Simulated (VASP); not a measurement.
# GaP in VASP: further runs

The runs below take GaP through single point, with PBE+D3(BJ).

All numbers are computed with VASP 6.6.1; they aren't measurements. Logs are shortened: lines on timing, memory, paths and dates and some standing lists are left out, and cuts for length are marked.

### 1 The cell of the first run

The cell holds a slab with vacuum, 4 atoms: a = 3.881 Å, b = 3.881 Å, c = 18.291 Å, α = 90.00°, β = 90.00°, γ = 120.00°.

### 2 Single point, PBE+D3(BJ) (layers slid over each other)

Input file INCAR:

```
SYSTEM = GaP
  PREC = Accurate
  ENCUT = 400
  EDIFF = 1E-6
  ISMEAR = 0
  SIGMA = 0.05
  LREAL = .FALSE.
  LASPH = .TRUE.
  NELM = 120
  ALGO = Normal
  ISIF = 2
  LWAVE = .FALSE.
  LCHARG = .FALSE.
  LDIPOL = .TRUE.
  IDIPOL = 3
  DIPOL = 0.5 0.5 0.374
  GGA = PE
  IVDW = 12
  NBANDS = 26
  GGA_COMPAT = .FALSE.
  NELMDL = -8
```

Input file KPOINTS:

```
regular mesh
0
G
  9 9 1
  0 0 0
```

Input file POSCAR:

```
GaP
1.0
    3.8810980839      0.0000000000      0.0000000000
   -1.9405490420      3.3611295353      0.0000000000
    0.0000000000      0.0000000000     18.2908070583
Ga P
2 2
Direct
    0.3333333333      0.6666666667      0.2676428390
    0.6666666667      0.3333333333      0.5013888687
    0.6666666667      0.3333333333      0.2460252293
    1.0000000000      0.0000000000      0.4797712589
```

Potentials or basis: VASP PAW PBE potentials, release 64 (Ga_d, P).

Launch:

```console
> cat potpaw_PBE.64/Ga_d/POTCAR potpaw_PBE.64/P/POTCAR > POTCAR
> mpirun -np 1 vasp_std > vasp.out
```

OUTCAR:

```text
SYSTEM = GaP
   PREC = Accurate
   ENCUT = 400
   EDIFF = 1E-6
   ISMEAR = 0
   LREAL = .FALSE.
   LASPH = .TRUE.
   NELM = 120
   ISIF = 2
   GGA = PE
   IVDW = 12
   NELMDL = -8
 IVDW          = 12

 ion  position               nearest neighbor table
   1  0.333  0.667  0.268-   3 2.28   3 2.28   3 2.28
   2  0.667  0.333  0.501-   4 2.28   4 2.28   4 2.28
   3  0.667  0.333  0.246-   1 2.28   1 2.28   1 2.28
   4  0.000  0.000  0.480-   2 2.28   2 2.28   2 2.28

  LATTYP: Found a hexagonal cell.
 ALAT       =     3.8810980839
 C/A-ratio  =     4.7127917571

  Lattice vectors:

 A1 = (   3.8810980839,   0.0000000000,   0.0000000000)
 A2 = (  -1.9405490420,   3.3611295353,   0.0000000000)
 A3 = (   0.0000000000,   0.0000000000,  18.2908070583)

Analysis of symmetry for initial positions (statically):
=====================================================================
 Subroutine PRICEL returns:
 Original cell was already a primitive cell.

 Routine SETGRP: Setting up the symmetry group for a
 hexagonal supercell.

 Subroutine GETGRP returns: Found  6 space group operations
 (whereof  6 operations were pure point group operations)
 out of a pool of 24 trial point group operations.

The static configuration has the point symmetry C_3v.

Analysis of symmetry for dynamics (positions and initial velocities):
=====================================================================
 Subroutine PRICEL returns:
 Original cell was already a primitive cell.

 Routine SETGRP: Setting up the symmetry group for a
 hexagonal supercell.

 Subroutine GETGRP returns: Found  6 space group operations
 (whereof  6 operations were pure point group operations)
 out of a pool of 24 trial point group operations.

The dynamic configuration has the point symmetry C_3v.

 Subroutine INISYM returns: Found  6 space group operations
 (whereof  6 operations are pure point group operations),
 and found     1 'primitive' translations

----------------------------------------------------------------------------------------

                                     Primitive cell

  volume of cell :     238.6013

  direct lattice vectors                    reciprocal lattice vectors
     3.881098084  0.000000000  0.000000000     0.257659038  0.148759515  0.000000000
    -1.940549042  3.361129535  0.000000000     0.000000000  0.297519030  0.000000000
     0.000000000  0.000000000 18.290807058     0.000000000  0.000000000  0.054672273

  length of vectors
     3.881098084  3.881098084 18.290807058     0.297519030  0.297519030  0.054672273

  position of ions in fractional coordinates (direct lattice)
     0.333333333  0.666666667  0.267642839
     0.666666667  0.333333333  0.501388869
     0.666666667  0.333333333  0.246025229
     0.000000000  0.000000000  0.479771259

  ion indices of the primitive-cell ions
   primitive index   ion index
                 1           1
                 2           2
                 3           3
                 4           4

----------------------------------------------------------------------------------------

 KPOINTS: regular mesh

Automatic generation of k-mesh.
 Grid dimensions read from file:
 generate k-points for:    9    9    1

 Generating k-lattice:

  Cartesian coordinates                     Fractional coordinates (reciprocal lattice)
     0.028628782  0.016528835  0.000000000     0.111111111  0.000000000  0.000000000
     0.000000000  0.033057670  0.000000000     0.000000000  0.111111111  0.000000000
     0.000000000  0.000000000  0.054672273     0.000000000  0.000000000  1.000000000

  Length of vectors
     0.033057670  0.033057670  0.054672273

  Shift w.r.t. Gamma in fractional coordinates (k-lattice)
     0.000000000  0.000000000  0.000000000

 Subroutine IBZKPT returns following result:
 ===========================================

 Found     12 irreducible k-points:

 Following reciprocal coordinates:
            Coordinates               Weight
  0.000000  0.000000  0.000000      1.000000
  0.111111 -0.000000  0.000000      6.000000
  0.222222 -0.000000  0.000000      6.000000
  0.333333  0.000000  0.000000      6.000000
  0.444444 -0.000000  0.000000      6.000000
  0.111111  0.111111  0.000000      6.000000
  0.222222  0.111111  0.000000     12.000000
  0.333333  0.111111  0.000000     12.000000
  0.444444  0.111111  0.000000      6.000000
  0.222222  0.222222  0.000000      6.000000
  0.333333  0.222222  0.000000     12.000000
  0.333333  0.333333  0.000000      2.000000
   k-points           NKPTS =     12   k-points in BZ     NKDIM =     12   number of bands    NBANDS=     26
   number of dos      NEDOS =    301   number of ions     NIONS =      4
   total plane-waves  NPLWV =  94080
   dimension x,y,z NGX =    28 NGY =   28 NGZ =  120
   dimension x,y,z NGXF=    56 NGYF=   56 NGZF=  240
   ions per type =               2   2
   NGX,Y,Z   is equivalent  to a cutoff of  11.99, 11.99, 10.91 a.u.
   NGXF,Y,Z  is equivalent  to a cutoff of  23.99, 23.99, 21.81 a.u.
 SYSTEM =  GaP
   PREC   = accura    normal or accurate (medium, high low for compatibility)
   ISTART =      0    job   : 0-new  1-cont  2-samecut
   ICHARG =      2    charge: 1-file 2-atom 10-const
   ISPIN  =      1    spin polarized calculation?
   LNONCOLLINEAR =      F non collinear calculations
   LSORBIT =      F    spin-orbit coupling
   LASPH  =      T    aspherical Exc in radial PAW
   ENCUT  =  400.0 eV  29.40 Ry    5.42 a.u.   6.33  6.33 29.83*2*pi/ulx,y,z
   NELM   =    120;   NELMIN=  2; NELMDL= -8     # of ELM steps
   EDIFF  = 0.1E-05   stopping-criterion for ELM
   LREAL  =      F    real-space projection
   EDIFFG = 0.1E-04   stopping-criterion for IOM
   NSW    =      0    number of steps for IOM
   IBRION =     -1    ionic relax: 0-MD 1-quasi-New 2-CG
   NFREE  =      0    steps in history (QN), initial steepest desc. (CG)
   ISIF   =      2    stress and relaxation
   ISYM   =      2    0-nonsym 1-usesym 2-fastsym
   POTIM  = 0.5000    time-step for ionic-motion
   TEBEG  =    0.0;   TEEND  =   0.0 temperature during run
   PSTRESS=    0.0 pullay stress
   NELECT =      36.0000    total number of electrons
   NUPDOWN=      -1.0000    fix difference up-down
   EMIN   =  10.00;   EMAX   =-10.00  energy-range for DOS
   EFERMI =   0.00;   METHOD = LEGACY
   ISMEAR =     0;   SIGMA  =   0.05  broadening in eV -4-tet -1-fermi 0-gaus
   EFERMI_NEDOS =   21; number of points for ismear=-14 and -15
   IALGO  =     38    algorithm
   IMIX   =      4    mixing-type and parameters
     AMIX     =   0.40;   BMIX     =  1.00
     AMIX_MAG =   1.60;   BMIX_MAG =  1.00
  volume/ion in A,a.u.               =      59.65       402.54
  Fermi-wavevector in a.u.,A,eV,Ry     =   0.871535  1.646962 10.334618  0.759573
  Thomas-Fermi vector in A             =   1.990656
   LORBIT       =      0    0 simple, 1 ext, 2 COOP (PROOUT), +10 PAW based schemes
   GGA     = PE    functional components
   LHFCALC =     F    Hartree Fock is set to
   AEXX    =    0.0000 exact exchange contribution
   IVDW    =    12    specifies the selected vdW correction
   LEPSILON=     F    determine dielectric tensor
   LRPA    =     F    only Hartree local field effects (RPA)
 non-spin polarized calculation
 Gauss-broadening in eV      SIGMA  =   0.05
  energy-cutoff  :      400.00
  volume of cell :      238.60
 maximum number of plane-waves:      4367
 NGX is ok and might be reduce to    28
   NGX = 13   NGY = 13   NGZ = 59

 number of electron      35.9999987 magnetization

 dipolmoment           0.000000      0.000000     -0.104228 electrons x Angstroem

 Free energy of the ion-electron system (eV)
  ---------------------------------------------------
  ext. energy  EPLUGINS =         0.00000000
  ---------------------------------------------------
  free energy    TOTEN  =       -16.53874138 eV

  energy without entropy =      -16.53874138  energy(sigma->0) =      -16.53874138

 E-fermi :  -1.5805     XC(G=0):  -4.2878

 val. band max:       -1.8125860167   @ k =   0.3333   0.3333   0.0000
 cond. band min:      -0.6445551152   @ k =   0.0000   0.0000   0.0000
 fundamental gap:      1.1680309015
 Fermi energy:        -1.5805329704

 k-point     1 :       0.0000    0.0000    0.0000
  band No.  band energies     occupation
      1     -16.9483      2.00000
      2     -16.8153      2.00000
      3     -16.8153      2.00000
      4     -16.7544      2.00000
      5     -16.7544      2.00000
      6     -16.2902      2.00000
[... 18 lines left out ...]
     25       3.1310      0.00000
     26       3.1310      0.00000

 k-point     2 :       0.1111   -0.0000    0.0000
  band No.  band energies     occupation
      1     -16.9417      2.00000
      2     -16.8187      2.00000
      3     -16.8112      2.00000
      4     -16.7564      2.00000
      5     -16.7524      2.00000
      6     -16.2836      2.00000
[... 18 lines left out ...]
     25       3.1478      0.00000
     26       3.3117      0.00000

 k-point     3 :       0.2222   -0.0000    0.0000
  band No.  band energies     occupation
      1     -16.9276      2.00000
      2     -16.8257      2.00000
      3     -16.8027      2.00000
      4     -16.7612      2.00000
      5     -16.7454      2.00000
      6     -16.2694      2.00000
[... 224 lines left out ...]
 k-point    11 :       0.3333    0.2222    0.0000
  band No.  band energies     occupation
      1     -16.8952      2.00000
      2     -16.8381      2.00000
      3     -16.7971      2.00000
      4     -16.7663      2.00000
      5     -16.7314      2.00000
      6     -16.2367      2.00000
[... 18 lines left out ...]
     25       4.7453      0.00000
     26       5.2192      0.00000

 k-point    12 :       0.3333    0.3333    0.0000
  band No.  band energies     occupation
      1     -16.8861      2.00000
      2     -16.8424      2.00000
      3     -16.7982      2.00000
      4     -16.7651      2.00000
      5     -16.7336      2.00000
      6     -16.2275      2.00000
[... 18 lines left out ...]
     25       5.4050      0.00000
     26       5.5599      0.00000

------------------------ aborting loop because EDIFF is reached ----------------------------------------

 vacuum level on the upper side and lower side of the slab       (xc-potential included)        -0.717         0.679

 Edisp (eV)   -0.68409

 E8    (eV) :    -0.2977

  FORCE on cell =-STRESS in cart. coord.  units (eV):
  Direction    XX          YY          ZZ          XY          YZ          ZX
  --------------------------------------------------------------------------------------
  -------------------------------------------------------------------------------------
  Total      -0.27772    -0.27772    -0.62247     0.00000    -0.00000    -0.00000
  in kB      -1.86486    -1.86486    -4.17982     0.00000    -0.00000    -0.00000
  external pressure =       -2.64 kB  Pullay stress =        0.00 kB

 VOLUME and BASIS-vectors are now :
 -----------------------------------------------------------------------------
  energy-cutoff  :      400.00
  volume of cell :      238.60
      direct lattice vectors                 reciprocal lattice vectors
     3.881098084  0.000000000  0.000000000     0.257659038  0.148759515  0.000000000
    -1.940549042  3.361129535  0.000000000     0.000000000  0.297519030  0.000000000
     0.000000000  0.000000000 18.290807058     0.000000000  0.000000000  0.054672273

 POSITION                                       TOTAL-FORCE (eV/Angst)
 -----------------------------------------------------------------------------------
     -0.00000      2.24075      4.89540        -0.000000     -0.000000      0.086439
      1.94055      1.12038      9.17081         0.000000     -0.000000     -0.051342
      1.94055      1.12038      4.50000        -0.000000      0.000000      0.034359
      0.00000      0.00000      8.77540        -0.000000      0.000000     -0.069456
 -----------------------------------------------------------------------------------
    total drift:                                0.000001     -0.000002     -0.001211

  FREE ENERGIE OF THE ION-ELECTRON SYSTEM (eV)
  ---------------------------------------------------
  free  energy   TOTEN  =       -17.2228354560 eV

  energy  without entropy=      -17.2228354560  energy(sigma->0) =      -17.22283546

 vacuum level on the upper side and lower side of the slab         2.506         3.951
```

It took 55 s on 1 thread of Intel Xeon 6975P-C (Granite Rapids), shared host; peak memory 0.29 GiB.

What came out:

| Property | Result |
| --- | --- |
| Free energy | -17.2228 eV |
| Largest force | 0.086 eV/Å |
| Band gap on the k mesh | 1.17 eV (least direct gap 1.55 eV) |
| Dispersion energy per atom | -0.171 eV |

Forces on the atoms (eV/Å):
```
Ga   0.000  0.000  0.086
Ga   0.000  0.000 -0.051
P    0.000  0.000  0.034
P    0.000  0.000 -0.069
```

Levels at points of the mesh, in eV from the valence-band top:
| k point | band 15 | band 16 | band 17 | band 18 | band 19 | band 20 | band 21 | band 22 |
| --- | --- | --- | --- | --- | --- | --- | --- | --- |
| (0.00, 0.00, 0.00) | -1.04 | -1.04 | -0.38 | -0.38 | 1.17 | 1.82 | 3.20 | 4.26 |

Caveat: the cell differs from its parent crystal (layers slid over each other).

### 3 Single point, PBE+D3(BJ) (layers slid over each other)

Input file INCAR:

```
SYSTEM = GaP
PREC = Accurate
ENCUT = 400
EDIFF = 1E-6
ISMEAR = 0
SIGMA = 0.05
LREAL = .False.
LASPH = .True.
NELM = 120
ALGO = Normal
ISIF = 2
LWAVE = .False.
LCHARG = .True.
LDIPOL = .True.
IDIPOL = 3
DIPOL = 0.5 0.5 0.392
GGA = PE
IVDW = 12
LELF = .True.
LVHAR = .True.
LVACPOTAV = .True.
NBANDS = 26
GGA_COMPAT = .False.
NELMDL = -8
```

Input file KPOINTS:

```
Automatic mesh
0
Gamma
  9 9 1
  0 0 0
```

Input file POSCAR:

```
GaP
1.0
    3.8810980839      0.0000000000      0.0000000000
   -1.9405490420      3.3611295353      0.0000000000
    0.0000000000      0.0000000000     18.2908070583
Ga P
2 2
Direct
    0.3333333333      0.6666666667      0.2676428390
    0.6666666667      0.3333333333      0.5385660144
    0.6666666667      0.3333333333      0.2460252293
    1.0000000000      0.0000000000      0.5169484047
```

Potentials or basis: VASP PAW PBE potentials, release 64 (Ga_d, P).

Launch:

```console
> cat potpaw_PBE.64/Ga_d/POTCAR potpaw_PBE.64/P/POTCAR > POTCAR
> mpirun -np 1 vasp_std > vasp.out
```

OUTCAR:

```text
SYSTEM = GaP
   PREC = Accurate
   ENCUT = 400
   EDIFF = 1E-6
   ISMEAR = 0
   LREAL = .False.
   LASPH = .True.
   NELM = 120
   ISIF = 2
   GGA = PE
   IVDW = 12
   NELMDL = -8
 IVDW          = 12

 ion  position               nearest neighbor table
   1  0.333  0.667  0.268-   3 2.28   3 2.28   3 2.28
   2  0.667  0.333  0.539-   4 2.28   4 2.28   4 2.28
   3  0.667  0.333  0.246-   1 2.28   1 2.28   1 2.28
   4  0.000  0.000  0.517-   2 2.28   2 2.28   2 2.28

  LATTYP: Found a hexagonal cell.
 ALAT       =     3.8810980839
 C/A-ratio  =     4.7127917571

  Lattice vectors:

 A1 = (   3.8810980839,   0.0000000000,   0.0000000000)
 A2 = (  -1.9405490420,   3.3611295353,   0.0000000000)
 A3 = (   0.0000000000,   0.0000000000,  18.2908070583)

Analysis of symmetry for initial positions (statically):
=====================================================================
 Subroutine PRICEL returns:
 Original cell was already a primitive cell.

 Routine SETGRP: Setting up the symmetry group for a
 hexagonal supercell.

 Subroutine GETGRP returns: Found  6 space group operations
 (whereof  6 operations were pure point group operations)
[... 159 lines left out ...]

 val. band max:       -1.7226873335   @ k =   0.3333   0.3333   0.0000
 cond. band min:      -0.6924055713   @ k =   0.0000   0.0000   0.0000
 fundamental gap:      1.0302817623
 Fermi energy:        -1.4614171844

 k-point     1 :       0.0000    0.0000    0.0000
  band No.  band energies     occupation
      1     -16.9860      2.00000
      2     -16.8523      2.00000
      3     -16.8523      2.00000
      4     -16.7917      2.00000
      5     -16.7917      2.00000
      6     -16.2366      2.00000
[... 337 lines left out ...]
     25       5.2996      0.00000
     26       5.4630      0.00000

------------------------ aborting loop because EDIFF is reached ----------------------------------------

 Edisp (eV)   -0.61938

 E8    (eV) :    -0.2676

  FORCE on cell =-STRESS in cart. coord.  units (eV):
  Direction    XX          YY          ZZ          XY          YZ          ZX
  --------------------------------------------------------------------------------------
  -------------------------------------------------------------------------------------
  Total      -0.24241    -0.24241    -0.53404     0.00000    -0.00000    -0.00000
  in kB      -1.62773    -1.62773    -3.58602     0.00000    -0.00000    -0.00000
  external pressure =       -2.28 kB  Pullay stress =        0.00 kB

 VOLUME and BASIS-vectors are now :
 -----------------------------------------------------------------------------
  energy-cutoff  :      400.00
  volume of cell :      238.60
      direct lattice vectors                 reciprocal lattice vectors
     3.881098084  0.000000000  0.000000000     0.257659038  0.148759515  0.000000000
    -1.940549042  3.361129535  0.000000000     0.000000000  0.297519030  0.000000000
     0.000000000  0.000000000 18.290807058     0.000000000  0.000000000  0.054672273

 POSITION                                       TOTAL-FORCE (eV/Angst)
 -----------------------------------------------------------------------------------
     -0.00000      2.24075      4.89540         0.000000      0.000000      0.059055
      1.94055      1.12038      9.85081        -0.000000     -0.000000     -0.033322
      1.94055      1.12038      4.50000         0.000000      0.000000      0.026640
      0.00000      0.00000      9.45540         0.000000      0.000000     -0.052374
 -----------------------------------------------------------------------------------
    total drift:                                0.000001     -0.000002     -0.001232

  FREE ENERGIE OF THE ION-ELECTRON SYSTEM (eV)
  ---------------------------------------------------
  free  energy   TOTEN  =       -17.1506189706 eV

  energy  without entropy=      -17.1506189706  energy(sigma->0) =      -17.15061897

 vacuum level on the upper side and lower side of the slab         2.482         4.027
```

It took 54 s on 1 thread of Intel Xeon 6975P-C (Granite Rapids), shared host; peak memory 0.29 GiB.

Results:

- Free energy: -17.1506 eV
- Largest force: 0.059 eV/Å
- Band gap on the k mesh: 1.03 eV (least direct gap 1.44 eV)
- Dispersion energy per atom: -0.155 eV

Forces in eV/Å, atoms in the order of the input:
```
Ga   0.000  0.000  0.059
Ga   0.000  0.000 -0.033
P    0.000  0.000  0.027
P    0.000  0.000 -0.052
```

Caveat: the cell differs from its parent crystal (layers slid over each other).
